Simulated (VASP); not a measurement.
# BN (P6_3mc) in VASP: single point with HSE06

Aim: the single point of BN with HSE06.

Program: VASP 6.6.1. These are calculated values, not measurements. Logs are shortened: lines on timing, memory, paths and dates and some standing lists are left out, and cuts for length are marked.

### Step 1. The cell of the first run

The structure is hexagonal, space group P6_3mc (No. 186). The conventional cell has a = 2.536 Å, b = 2.536 Å, c = 4.199 Å, α = 90.00°, β = 90.00°, γ = 120.00°. B (site symmetry 3m) has 4 N at 1.56 to 1.57 Å within 2.1 Å. Within 2.1 Å of N (site symmetry 3m) lie 4 B at 1.56 to 1.57 Å.

### Step 2. Single point, HSE06

POSCAR

```
BN
1.0
    2.5360000000      0.0000000000      0.0000000000
   -1.2680000000      2.1962404200      0.0000000000
    0.0000000000      0.0000000000      4.1990000000
B N
2 2
Direct
    0.6666666667      0.3333333333      0.0000000000
    0.3333333333      0.6666666667      0.5000000000
    0.6666666667      0.3333333333      0.3750000000
    0.3333333333      0.6666666667      0.8750000000
```

INCAR.step1

```
SYSTEM = BN
PREC = Accurate ; ENCUT = 520
EDIFF = 1E-5 ; ISMEAR = 0
SIGMA = 0.01 ; LREAL = .False.
LASPH = .True. ; NELM = 120
ALGO = Normal ; ISIF = 2
LWAVE = .True. ; NBANDS = 16
GGA = PE ; GGA_COMPAT = .False.
```

INCAR.step2

```
SYSTEM = BN
PREC = Accurate ; ENCUT = 520
EDIFF = 1E-6 ; ISMEAR = 0
SIGMA = 0.01 ; LREAL = .False.
LASPH = .True. ; NELM = 120
ALGO = Normal ; ISIF = 2
LWAVE = .False. ; LCHARG = .True.
GGA = PE ; LHFCALC = .True.
HFSCREEN = 0.2079 ; PRECFOCK = Normal
LELF = .True. ; LVHAR = .True.
NBANDS = 16 ; ISTART = 1
GGA_COMPAT = .False.
```

KPOINTS

```
Automatic mesh
0
Gamma
  6 6 4
  0 0 0
```

Potentials or basis: VASP PAW PBE potentials, release 64 (B, N).

Command:

```
> cat potpaw_PBE.64/B/POTCAR potpaw_PBE.64/N/POTCAR > POTCAR
> cp INCAR.step1 INCAR
> mpirun -np 1 vasp_std > vasp.out
> cp INCAR.step2 INCAR
> mpirun -np 1 vasp_std > vasp.out
```

OUTCAR:

```text
SYSTEM = BN
   PREC = Accurate
   ENCUT = 520
   EDIFF = 1E-6
   ISMEAR = 0
   LREAL = .False.
   LASPH = .True.
   NELM = 120
   ISIF = 2
   GGA = PE
   LHFCALC = .True.
   HFSCREEN = 0.2079
   PRECFOCK = Normal
   ISTART = 1

 ion  position               nearest neighbor table
   1  0.667  0.333  0.000-   4 1.56   4 1.56   4 1.56   3 1.57
   2  0.333  0.667  0.500-   3 1.56   3 1.56   3 1.56   4 1.57
   3  0.667  0.333  0.375-   2 1.56   2 1.56   2 1.56   1 1.57
   4  0.333  0.667  0.875-   1 1.56   1 1.56   1 1.56   2 1.57

  LATTYP: Found a hexagonal cell.
 ALAT       =     2.5360000000
 C/A-ratio  =     1.6557570978

  Lattice vectors:

 A1 = (   2.5360000000,   0.0000000000,   0.0000000000)
 A2 = (  -1.2680000000,   2.1962404200,   0.0000000000)
 A3 = (   0.0000000000,   0.0000000000,   4.1990000000)

Analysis of symmetry for initial positions (statically):
=====================================================================
 Subroutine PRICEL returns:
 Original cell was already a primitive cell.

 Routine SETGRP: Setting up the symmetry group for a
 hexagonal supercell.

 Subroutine GETGRP returns: Found 12 space group operations
 (whereof  6 operations were pure point group operations)
 out of a pool of 24 trial point group operations.

The static configuration has the point symmetry C_3v.
 The point group associated with its full space group is C_6v.

Analysis of symmetry for dynamics (positions and initial velocities):
=====================================================================
 Subroutine PRICEL returns:
 Original cell was already a primitive cell.

 Routine SETGRP: Setting up the symmetry group for a
 hexagonal supercell.

 Subroutine GETGRP returns: Found 12 space group operations
 (whereof  6 operations were pure point group operations)
 out of a pool of 24 trial point group operations.

The dynamic configuration has the point symmetry C_3v.
 The point group associated with its full space group is C_6v.

 Subroutine INISYM returns: Found 12 space group operations
 (whereof  6 operations are pure point group operations),
 and found     1 'primitive' translations

----------------------------------------------------------------------------------------

                                     Primitive cell

  volume of cell :      23.3870

  direct lattice vectors                    reciprocal lattice vectors
     2.536000000  0.000000000  0.000000000     0.394321767  0.227661778  0.000000000
    -1.268000000  2.196240420  0.000000000     0.000000000  0.455323557  0.000000000
     0.000000000  0.000000000  4.199000000     0.000000000  0.000000000  0.238151941

  length of vectors
     2.536000000  2.535999997  4.199000000     0.455323556  0.455323557  0.238151941

  position of ions in fractional coordinates (direct lattice)
     0.666666667  0.333333333  0.000000000
     0.333333333  0.666666667  0.500000000
     0.666666667  0.333333333  0.375000000
     0.333333333  0.666666667  0.875000000

  ion indices of the primitive-cell ions
   primitive index   ion index
                 1           1
                 2           2
                 3           3
                 4           4

----------------------------------------------------------------------------------------

 KPOINTS: Automatic mesh

Automatic generation of k-mesh.
 Grid dimensions read from file:
 generate k-points for:    6    6    4

 Generating k-lattice:

  Cartesian coordinates                     Fractional coordinates (reciprocal lattice)
     0.065720294  0.037943630  0.000000000     0.166666667  0.000000000  0.000000000
     0.000000000  0.075887259  0.000000000     0.000000000  0.166666667  0.000000000
     0.000000000  0.000000000  0.059537985     0.000000000  0.000000000  0.250000000

  Length of vectors
     0.075887259  0.075887259  0.059537985

  Shift w.r.t. Gamma in fractional coordinates (k-lattice)
     0.000000000  0.000000000  0.000000000

 Subroutine IBZKPT returns following result:
 ===========================================

 Found     21 irreducible k-points:

 Following reciprocal coordinates:
            Coordinates               Weight
  0.000000  0.000000  0.000000      1.000000
  0.166667  0.000000  0.000000      6.000000
  0.333333  0.000000  0.000000      6.000000
  0.500000 -0.000000  0.000000      3.000000
  0.166667  0.166667  0.000000      6.000000
  0.333333  0.166667  0.000000     12.000000
[... 13 lines left out ...]
  0.333333  0.166667  0.500000     12.000000
  0.333333  0.333333  0.500000      2.000000
   k-points           NKPTS =     21   k-points in BZ     NKDIM =    144   number of bands    NBANDS=     16
   number of dos      NEDOS =    301   number of ions     NIONS =      4
   total plane-waves  NPLWV =  12800
   dimension x,y,z NGX =    20 NGY =   20 NGZ =   32
   dimension x,y,z NGXF=    40 NGYF=   40 NGZF=   64
   ions per type =               2   2
   NGX,Y,Z   is equivalent  to a cutoff of  13.11, 13.11, 12.67 a.u.
   NGXF,Y,Z  is equivalent  to a cutoff of  26.22, 26.22, 25.34 a.u.
 SYSTEM =  BN
   PREC   = accura    normal or accurate (medium, high low for compatibility)
   ISTART =      1    job   : 0-new  1-cont  2-samecut
   ICHARG =      0    charge: 1-file 2-atom 10-const
   ISPIN  =      1    spin polarized calculation?
   LNONCOLLINEAR =      F non collinear calculations
   LSORBIT =      F    spin-orbit coupling
   LASPH  =      T    aspherical Exc in radial PAW
   ENCUT  =  520.0 eV  38.22 Ry    6.18 a.u.   4.72  4.72  7.81*2*pi/ulx,y,z
   NELM   =    120;   NELMIN=  2; NELMDL=  0     # of ELM steps
   EDIFF  = 0.1E-05   stopping-criterion for ELM
   LREAL  =      F    real-space projection
   EDIFFG = 0.1E-04   stopping-criterion for IOM
   NSW    =      0    number of steps for IOM
   IBRION =     -1    ionic relax: 0-MD 1-quasi-New 2-CG
   NFREE  =      0    steps in history (QN), initial steepest desc. (CG)
   ISIF   =      2    stress and relaxation
   ISYM   =      3    0-nonsym 1-usesym 2-fastsym
   POTIM  = 0.5000    time-step for ionic-motion
   TEBEG  =    0.0;   TEEND  =   0.0 temperature during run
   PSTRESS=    0.0 pullay stress
   NELECT =      16.0000    total number of electrons
   NUPDOWN=      -1.0000    fix difference up-down
   EMIN   =  10.00;   EMAX   =-10.00  energy-range for DOS
   EFERMI =   0.00;   METHOD = LEGACY
   ISMEAR =     0;   SIGMA  =   0.01  broadening in eV -4-tet -1-fermi 0-gaus
   EFERMI_NEDOS =   21; number of points for ismear=-14 and -15
   IALGO  =     38    algorithm
   IMIX   =      1    mixing-type and parameters
     AMIX     =   0.40;   BMIX     =  1.00
     AMIX_MAG =   1.60;   BMIX_MAG =  1.00
  volume/ion in A,a.u.               =       5.85        39.46
  Fermi-wavevector in a.u.,A,eV,Ry     =   1.442524  2.725976 28.312044  2.080877
  Thomas-Fermi vector in A             =   2.561035
   LORBIT       =      0    0 simple, 1 ext, 2 COOP (PROOUT), +10 PAW based schemes
   GGA     = PE    functional components
   LHFCALC =     T    Hartree Fock is set to
   PRECFOCK=normal    Normal, Fast or Accurate (Low or Medium for compatibility)
   ENCUT4O =  -1.0   cutoff for four orbital integrals eV
   NKREDX  =     1    reduce k-point grid by
   NKREDY  =     1    reduce k-point grid by
   NKREDZ  =     1    reduce k-point grid by
   AEXX    =    0.2500 exact exchange contribution
   HFSCREEN=    0.2079 screening length (either q_TF or 0.3 A-1)
   HFSCREENC=   0.2079 screening length for correlation (either q_TF or 0.3 A-1)
   ENCUTFOCK=  -1.0 apply spherical cutoff to Coloumb kernel
   IVDW    =     0    specifies the selected vdW correction
   LEPSILON=     F    determine dielectric tensor
   LRPA    =     F    only Hartree local field effects (RPA)
 non-spin polarized calculation
 Gauss-broadening in eV      SIGMA  =   0.01
  energy-cutoff  :      520.00
  volume of cell :       23.39
 maximum number of plane-waves:       652
 NGX is ok and might be reduce to    20

 number of electron      15.9999999 magnetization

 Free energy of the ion-electron system (eV)
  ---------------------------------------------------
  ext. energy  EPLUGINS =         0.00000000
  ---------------------------------------------------
  free energy    TOTEN  =       -40.57961498 eV

  energy without entropy =      -40.57961498  energy(sigma->0) =      -40.57961498

 E-fermi :   6.8734     XC(G=0): -10.5181

 val. band max:        6.8280423606   @ k =   0.0000   0.0000   0.0000
 cond. band min:      13.3520297071   @ k =   0.3333   0.3333   0.0000
 fundamental gap:      6.5239873465
 Fermi energy:         6.8733846210

 k-point     1 :       0.0000    0.0000    0.0000
  band No.  band energies     occupation
      1     -15.5779      2.00000
      2     -11.0838      2.00000
      3      -5.1301      2.00000
      4       4.5199      2.00000
      5       4.5199      2.00000
      6       6.5856      2.00000
[... 8 lines left out ...]
     15      20.7719      0.00000
     16      25.4778      0.00000

 k-point     2 :       0.1667    0.0000    0.0000
  band No.  band energies     occupation
      1     -14.9256      2.00000
      2     -10.5949      2.00000
      3      -4.4732      2.00000
      4       1.9388      2.00000
      5       3.4883      2.00000
      6       4.6482      2.00000
[... 8 lines left out ...]
     15      22.5243      0.00000
     16      24.2470      0.00000

 k-point     3 :       0.3333    0.0000    0.0000
  band No.  band energies     occupation
      1     -13.0803      2.00000
      2      -9.5477      2.00000
      3      -2.6500      2.00000
      4      -2.1808      2.00000
      5       0.7387      2.00000
      6       1.9841      2.00000
[... 8 lines left out ...]
     15      25.1155      0.00000
     16      25.7761      0.00000
[... 305 lines left out ...]
 k-point    20 :       0.3333    0.1667    0.5000
  band No.  band energies     occupation
      1     -10.4508      2.00000
      2     -10.4508      2.00000
      3      -3.1414      2.00000
      4      -3.1414      2.00000
      5       0.7636      2.00000
      6       0.7636      2.00000
[... 8 lines left out ...]
     15      25.5437      0.00000
     16      25.5437      0.00000

 k-point    21 :       0.3333    0.3333    0.5000
  band No.  band energies     occupation
      1      -9.6532      2.00000
      2      -9.6532      2.00000
      3      -2.8931      2.00000
      4      -2.8931      2.00000
      5      -1.5975      2.00000
      6      -1.5975      2.00000
[... 8 lines left out ...]
     15      26.0874      0.00000
     16      26.0874      0.00000

------------------------ aborting loop because EDIFF is reached ----------------------------------------

  FORCE on cell =-STRESS in cart. coord.  units (eV):
  Direction    XX          YY          ZZ          XY          YZ          ZX
  --------------------------------------------------------------------------------------
  -------------------------------------------------------------------------------------
  Total       -0.0025699     -0.0025699     -0.2594230      0.0000000      0.0000000      0.0000000
  in kB       -0.1760551     -0.1760551    -17.7723141      0.0000000      0.0000000      0.0000000
  external PRESSURE =      -6.0414748 kB  Pullay stress =       0.0000000 kB

 VOLUME and BASIS-vectors are now :
 -----------------------------------------------------------------------------
  energy-cutoff  :      520.00
  volume of cell :       23.39
      direct lattice vectors                 reciprocal lattice vectors
     2.536000000  0.000000000  0.000000000     0.394321767  0.227661778  0.000000000
    -1.268000000  2.196240420  0.000000000     0.000000000  0.455323557  0.000000000
     0.000000000  0.000000000  4.199000000     0.000000000  0.000000000  0.238151941

 POSITION                                       TOTAL-FORCE (eV/Angst)
 -----------------------------------------------------------------------------------
      1.26800      0.73208      0.00000        -0.000000      0.000000      0.038024
     -0.00000      1.46416      2.09950         0.000000      0.000000      0.038024
      1.26800      0.73208      1.57462        -0.000000      0.000000     -0.038024
     -0.00000      1.46416      3.67413         0.000000     -0.000000     -0.038024
 -----------------------------------------------------------------------------------
    total drift:                               -0.000000      0.000000     -0.000036

  FREE ENERGIE OF THE ION-ELECTRON SYSTEM (eV)
  ---------------------------------------------------
  free  energy   TOTEN  =       -40.5796149800 eV

  energy  without entropy=      -40.5796149800  energy(sigma->0) =      -40.57961498
```

It took 18 min on 1 thread of Oxide Virtual Turin-like, shared host; peak memory 0.21 GiB.

Results:

| Item | Value |
| --- | --- |
| Free energy | -40.5796 eV |
| Pressure | -0.6 GPa |
| Largest force | 0.038 eV/Å |
| Band gap on the k mesh | 6.52 eV (least direct gap 10.03 eV) |

Forces in eV/Å, atoms in the order of the input:
```
B    0.000  0.000  0.038
B    0.000  0.000  0.038
N    0.000  0.000 -0.038
N    0.000  0.000 -0.038
```

Caveat: the k points lie up to 0.48 Å⁻¹ apart; the PAW data sets were made with another functional, which shifts forces and pressure a little.
